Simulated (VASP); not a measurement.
# Si16HC16 (a cell with a defect) in VASP: notebook, part 2 of 3

VASP 6.6.1. Earlier steps stand in the parts before.

**3. Single point, LDA**

INCAR reads:

```
PREC = Accurate
ENCUT = 520
EDIFF = 1E-6
ISMEAR = -1
SIGMA = 0.01
LREAL = Auto
LASPH = True
NELM = 120
ALGO = Normal
ISIF = 2
LWAVE = False
LCHARG = False
GGA = CA
NBANDS = 86
NELECT = 128.0
GGA_COMPAT = False
```

KPOINTS reads:

```
Automatic mesh
0
Gamma
  1 1 1
  0.25 0.25 0.25
```

POSCAR reads:

```
Si16HC16
1.0
   -4.3797050000      4.3797050000     -4.3797050000
    4.3797050000      4.3797050000      4.3797050000
    4.3797050000     -4.3797050000     -4.3797050000
Si C H
16 16 1
Direct
    0.0048243300     -0.0023056000      0.7466165100
    0.0026112000      0.2469883900      0.4967145400
   -0.0120335500      0.5009120500      0.2424689500
    0.0022847800      0.7466442900     -0.0043767600
    0.2541645200     -0.0021389800      0.4984168700
    0.2563966500      0.2315097900      0.2420942000
    0.2512477200      0.4953429400     -0.0074562900
    0.2541585100      0.7484954700      0.7482849300
    0.5051286400     -0.0032256900      0.2474560500
    0.5024585100      0.2466080400     -0.0044402500
    0.5042673700      0.4985273000      0.7482706100
    0.5153863400      0.7598978900      0.5062019900
    0.7546398900     -0.0009913200     -0.0011515800
    0.7534877100      0.2492498200      0.7467794800
    0.7535659200      0.4985469500      0.4984268900
    0.7524647500      0.7494511100      0.2474373200
    0.0032917900     -0.0031994300     -0.0046273600
    0.0036296200      0.2479070600      0.7482704200
    0.0031188000      0.4984898700      0.4962087800
    0.0022431800      0.7509209100      0.2464044600
    0.2538615500     -0.0025772900      0.7474574700
    0.2541354400      0.2474730800      0.4961152000
    0.2565837300      0.5014822300      0.2578553000
    0.2532703700      0.7460227700     -0.0008003200
    0.5046519100      0.0000393200      0.4976360700
    0.5065525000      0.2466279800      0.2463392100
    0.5018280800      0.4975466100     -0.0009192400
    0.5049930800      0.7493354400      0.7484542800
    0.7541115200     -0.0015355700      0.2476526400
    0.7526379200      0.2477376200     -0.0044597000
    0.7531407400      0.4982056300      0.7474596900
    0.7554692000      0.7489054800      0.4975321200
    0.2242961900      0.4663149000      0.3787549800
```

Potentials or basis: VASP PAW LDA potentials, release 64 (Si, C, H).

Launch:

```console
cat potpaw_LDA.64/Si/POTCAR potpaw_LDA.64/C/POTCAR potpaw_LDA.64/H/POTCAR > POTCAR
mpirun -np 1 vasp_std > vasp.out
```

OUTCAR:

```text
PREC = Accurate
   ENCUT = 520
   EDIFF = 1E-6
   ISMEAR = -1
   LREAL = Auto
   LASPH = True
   NELM = 120
   ISIF = 2
   GGA = CA
   NELECT = 128.0

 ion  position               nearest neighbor table
   1  0.005  0.998  0.747-  21 1.89  32 1.89  17 1.89  18 1.90  12 3.03   6 3.07   5 3.08  10 3.08
                             7 3.08   8 3.09  15 3.09  16 3.09   2 3.09   4 3.10  13 3.11  14 3.11
   2  0.003  0.247  0.497-  29 1.89  18 1.90  19 1.91  22 1.91   7 3.07   9 3.08  16 3.08  13 3.08
                            14 3.09   1 3.09  15 3.10   5 3.10   8 3.11  11 3.11
   3  0.988  0.501  0.242-  20 1.85  30 1.86  19 1.90  33 1.90  23 2.00  16 3.00  10 3.01  15 3.04
                             4 3.05  14 3.07   5 3.08  13 3.11   8 3.14
   4  0.002  0.747  0.996-  31 1.89  20 1.89  17 1.90  24 1.90   6 3.00   3 3.05  15 3.08  14 3.08
                            11 3.08   8 3.09  13 3.10   1 3.10   7 3.10  16 3.11   5 3.11   9 3.11
   5  0.254  0.998  0.498-  21 1.89  25 1.90  20 1.90  22 1.90   6 3.04  10 3.08   3 3.08   1 3.08
                             8 3.09  14 3.09  12 3.09  11 3.10   2 3.10  16 3.11   9 3.11   4 3.11
   6  0.256  0.232  0.242-  26 1.85  17 1.86  33 1.88  22 1.90  23 2.01   9 2.99   4 3.00   5 3.04
                            10 3.05   1 3.07  15 3.08  13 3.11  11 3.14
   7  0.251  0.495  0.993-  18 1.87  27 1.88  24 1.88  23 1.98   2 3.07  11 3.08   8 3.08   1 3.08
                            14 3.08  10 3.10   4 3.10  16 3.10   9 3.11
   8  0.254  0.748  0.748-  21 1.89  28 1.90  19 1.90  24 1.91   7 3.08  10 3.09   1 3.09   9 3.09
                             4 3.09   5 3.09  11 3.10  13 3.10  15 3.10   2 3.11  12 3.12   3 3.14
   9  0.505  0.997  0.247-  29 1.88  25 1.89  26 1.89  24 1.90   6 2.99  16 3.06  12 3.07   2 3.08
                            13 3.09   8 3.09  14 3.09   7 3.11  10 3.11  15 3.11   5 3.11   4 3.11
  10  0.502  0.247  0.996-  21 1.89  26 1.89  30 1.90  27 1.90   3 3.01   6 3.05   5 3.08   1 3.08
                             8 3.09  11 3.09  13 3.10  14 3.10   7 3.10   9 3.11  16 3.11  15 3.11
  11  0.504  0.499  0.748-  31 1.89  28 1.90  22 1.90  27 1.91   7 3.08   4 3.08  14 3.09  15 3.09
                            16 3.09  10 3.09   8 3.10  13 3.10   5 3.10   2 3.11  12 3.12   6 3.14
  12  0.515  0.760  0.506-  25 1.87  32 1.87  28 1.89  23 1.94  14 3.03   1 3.03  13 3.05   9 3.07
                            16 3.07   5 3.09  15 3.10   8 3.12  11 3.12
  13  0.755  0.999  0.999-  29 1.89  28 1.90  30 1.90  17 1.90  12 3.05   2 3.08   9 3.09  16 3.09
                            10 3.10   4 3.10  11 3.10   8 3.10   6 3.11  14 3.11   3 3.11   1 3.11
  14  0.753  0.249  0.747-  31 1.89  25 1.89  30 1.89  18 1.90  12 3.03   3 3.07   4 3.08  15 3.08
                             7 3.08  11 3.09   2 3.09   5 3.09   9 3.09  10 3.10  13 3.11   1 3.11
  15  0.754  0.499  0.498-  31 1.89  32 1.90  19 1.90  26 1.90   3 3.04   4 3.08   6 3.08  14 3.08
                            11 3.09   1 3.09  12 3.10   8 3.10   2 3.10   9 3.11  16 3.11  10 3.11
  16  0.752  0.749  0.247-  29 1.88  32 1.89  20 1.89  27 1.90   3 3.00   9 3.06  12 3.07   2 3.08
                            13 3.09  11 3.09   1 3.09   7 3.10   4 3.11   5 3.11  15 3.11  10 3.11
  17  0.003  0.997  0.995-   6 1.86   1 1.89   4 1.90  13 1.90
  18  0.004  0.248  0.748-   7 1.87   1 1.90  14 1.90   2 1.90
  19  0.003  0.498  0.496-   3 1.90  15 1.90   8 1.90   2 1.91
  20  0.002  0.751  0.246-   3 1.85   4 1.89  16 1.89   5 1.90
  21  0.254  0.997  0.747-  10 1.89   1 1.89   5 1.89   8 1.89
  22  0.254  0.247  0.496-   6 1.90   5 1.90  11 1.90   2 1.91
  23  0.257  0.501  0.258-  33 1.11  12 1.94   7 1.98   3 2.00   6 2.01
  24  0.253  0.746  0.999-   7 1.88   4 1.90   9 1.90   8 1.91
  25  0.505  0.000  0.498-  12 1.87  14 1.89   9 1.89   5 1.90
  26  0.507  0.247  0.246-   6 1.85  10 1.89   9 1.89  15 1.90
  27  0.502  0.498  0.999-   7 1.88  10 1.90  16 1.90  11 1.91
  28  0.505  0.749  0.748-  12 1.89  13 1.90   8 1.90  11 1.90
  29  0.754  0.998  0.248-   9 1.88  16 1.88   2 1.89  13 1.89
  30  0.753  0.248  0.996-   3 1.86  14 1.89  10 1.90  13 1.90
  31  0.753  0.498  0.747-   4 1.89  14 1.89  11 1.89  15 1.89
  32  0.755  0.749  0.498-  12 1.87   1 1.89  16 1.89  15 1.90
  33  0.224  0.466  0.379-  23 1.11   6 1.88   3 1.90

  LATTYP: Found a body centered cubic cell.
 ALAT       =     8.7594100000

  Lattice vectors:
[... 163 lines left out ...]
   ISPIN  =      1    spin polarized calculation?
   LNONCOLLINEAR =      F non collinear calculations
   LSORBIT =      F    spin-orbit coupling
   LASPH  =      T    aspherical Exc in radial PAW
   ENCUT  =  520.0 eV  38.22 Ry    6.18 a.u.  14.10 14.10 14.10*2*pi/ulx,y,z
   NELM   =    120;   NELMIN=  2; NELMDL= -5     # of ELM steps
   EDIFF  = 0.1E-05   stopping-criterion for ELM
   LREAL  =      T    real-space projection
   EDIFFG = 0.1E-04   stopping-criterion for IOM
   NSW    =      0    number of steps for IOM
   IBRION =     -1    ionic relax: 0-MD 1-quasi-New 2-CG
   NFREE  =      0    steps in history (QN), initial steepest desc. (CG)
   ISIF   =      2    stress and relaxation
   ISYM   =      2    0-nonsym 1-usesym 2-fastsym
   POTIM  = 0.5000    time-step for ionic-motion
   TEBEG  =    0.0;   TEEND  =   0.0 temperature during run
   PSTRESS=    0.0 pullay stress
   NELECT =     128.0000    total number of electrons
   NUPDOWN=      -1.0000    fix difference up-down
   EMIN   =  10.00;   EMAX   =-10.00  energy-range for DOS
   EFERMI =   0.00;   METHOD = LEGACY
   ISMEAR =    -1;   SIGMA  =   0.01  broadening in eV -4-tet -1-fermi 0-gaus
   EFERMI_NEDOS =   21; number of points for ismear=-14 and -15
   IALGO  =     38    algorithm
   IMIX   =      4    mixing-type and parameters
     AMIX     =   0.40;   BMIX     =  1.00
     AMIX_MAG =   1.60;   BMIX_MAG =  1.00
  volume/ion in A,a.u.               =      10.18        68.72
  Fermi-wavevector in a.u.,A,eV,Ry     =   1.186716  2.242567 19.161000  1.408294
  Thomas-Fermi vector in A             =   2.322882
   LORBIT       =      0    0 simple, 1 ext, 2 COOP (PROOUT), +10 PAW based schemes
   GGA     = CA    functional components
   LHFCALC =     F    Hartree Fock is set to
   AEXX    =    0.0000 exact exchange contribution
   IVDW    =     0    specifies the selected vdW correction
   LEPSILON=     F    determine dielectric tensor
   LRPA    =     F    only Hartree local field effects (RPA)
 non-spin polarized calculation
  energy-cutoff  :      520.00
  volume of cell :      336.04
 maximum number of plane-waves:      9024
 NGX is ok and might be reduce to    56

 number of electron     128.0000002 magnetization

 Free energy of the ion-electron system (eV)
  ---------------------------------------------------
  ext. energy  EPLUGINS =         0.00000000
  ---------------------------------------------------
  free energy    TOTEN  =      -274.96138612 eV

  energy without entropy =     -274.96138612  energy(sigma->0) =     -274.96138612

 E-fermi :   7.7198     XC(G=0): -11.4826

 val. band max:        7.4079765370   @ k =   0.2500   0.2500   0.2500
 cond. band min:      10.8366150540   @ k =   0.2500   0.2500   0.2500
 fundamental gap:      3.4286385171
 Fermi energy:         7.7198257759

 k-point     1 :       0.2500    0.2500    0.2500
  band No.  band energies     occupation
      1      -6.8401      2.00000
      2      -6.0523      2.00000
      3      -6.0316      2.00000
      4      -6.0187      2.00000
      5      -4.4653      2.00000
      6      -3.3827      2.00000
[... 68 lines left out ...]
     75      11.6390      0.00000
     76      11.6692      0.00000
 [bands above 76 left out]

------------------------ aborting loop because EDIFF is reached ----------------------------------------

  FORCE on cell =-STRESS in cart. coord.  units (eV):
  Direction    XX          YY          ZZ          XY          YZ          ZX
  --------------------------------------------------------------------------------------
  -------------------------------------------------------------------------------------
  Total      -22.0629362    -23.2916282    -22.1669786      1.8060438     -1.7489812      2.0626893
  in kB     -105.1911788   -111.0493094   -105.6872301      8.6108154     -8.3387540      9.8344445
  external PRESSURE =    -107.3092394 kB  Pullay stress =       0.0000000 kB

 VOLUME and BASIS-vectors are now :
 -----------------------------------------------------------------------------
  energy-cutoff  :      520.00
  volume of cell :      336.04
      direct lattice vectors                 reciprocal lattice vectors
    -4.379705000  4.379705000 -4.379705000     0.000000000  0.114162940 -0.114162940
     4.379705000  4.379705000  4.379705000     0.114162940  0.114162940  0.000000000
     4.379705000 -4.379705000 -4.379705000     0.114162940  0.000000000 -0.114162940

 POSITION                                       TOTAL-FORCE (eV/Angst)
 -----------------------------------------------------------------------------------
      7.61844      1.12078      1.07852        -0.003431      0.002385     -0.002267
      3.24576     -1.08229     -1.10516        -0.002277     -0.015368      0.003230
     -1.07121      5.45891     -3.19510         0.008245     -0.003440      0.011480
      7.62061     -1.08045     -1.10046        -0.001882      0.001518     -0.004715
      5.44009      3.30058      1.07425        -0.005714     -0.002105     -0.003910
      0.95130      1.07659     -1.16930        -0.016524     -0.005481     -0.009097
[... 25 lines left out ...]
      2.15030      4.40967     -2.20779         0.007836     -0.002644      0.011151
      2.71881      1.36584     -0.59886         0.132017     -0.162395     -0.137491
 -----------------------------------------------------------------------------------
    total drift:                                0.124581     -0.065936      0.049593

  FREE ENERGIE OF THE ION-ELECTRON SYSTEM (eV)
  ---------------------------------------------------
  free  energy   TOTEN  =      -274.9613861174 eV

  energy  without entropy=     -274.9613861174  energy(sigma->0) =     -274.96138612
```

It took 45 s on 1 thread of Intel Xeon 8481C, shared host; peak memory 0.34 GiB.

What came out:

```yaml
Free_energy: -274.9614 eV
Largest_force: 0.250 eV/Å
```

Forces on the atoms (eV/Å):
```
Si  -0.003  0.002 -0.002
Si  -0.002 -0.015  0.003
Si   0.008 -0.003  0.011
Si  -0.002  0.002 -0.005
Si  -0.006 -0.002 -0.004
Si  -0.017 -0.005 -0.009
Si  -0.001  0.025  0.000
Si   0.009  0.007  0.000
Si  -0.002  0.004 -0.002
Si  -0.001  0.003 -0.002
Si  -0.001  0.009 -0.013
Si  -0.001  0.003  0.000
Si   0.001 -0.004 -0.001
Si  -0.001  0.000  0.001
Si   0.002 -0.001  0.000
Si  -0.002  0.004 -0.002
C    0.001  0.010 -0.016
C    0.005 -0.002  0.003
C   -0.020  0.016 -0.001
C   -0.012 -0.026 -0.011
C    0.006 -0.002  0.005
C   -0.001  0.022  0.023
C   -0.109  0.136  0.104
C    0.003  0.007  0.012
C   -0.005 -0.007 -0.009
C   -0.002 -0.016  0.012
C   -0.003  0.005  0.006
C   -0.012 -0.002  0.019
C    0.004 -0.003  0.003
C    0.020  0.006 -0.002
C    0.004 -0.004  0.001
C    0.008 -0.003  0.011
H    0.132 -0.162 -0.137
```

Caveat: the k points lie up to 1.01 Å⁻¹ apart, too coarse for converged energies, forces and pressures; the cell carries a net charge on a neutralising background, which shifts energy and pressure; the cell is charged against a uniform background, so pressure and absolute levels hang on convention.

(Part 2 of 3 ends here.)
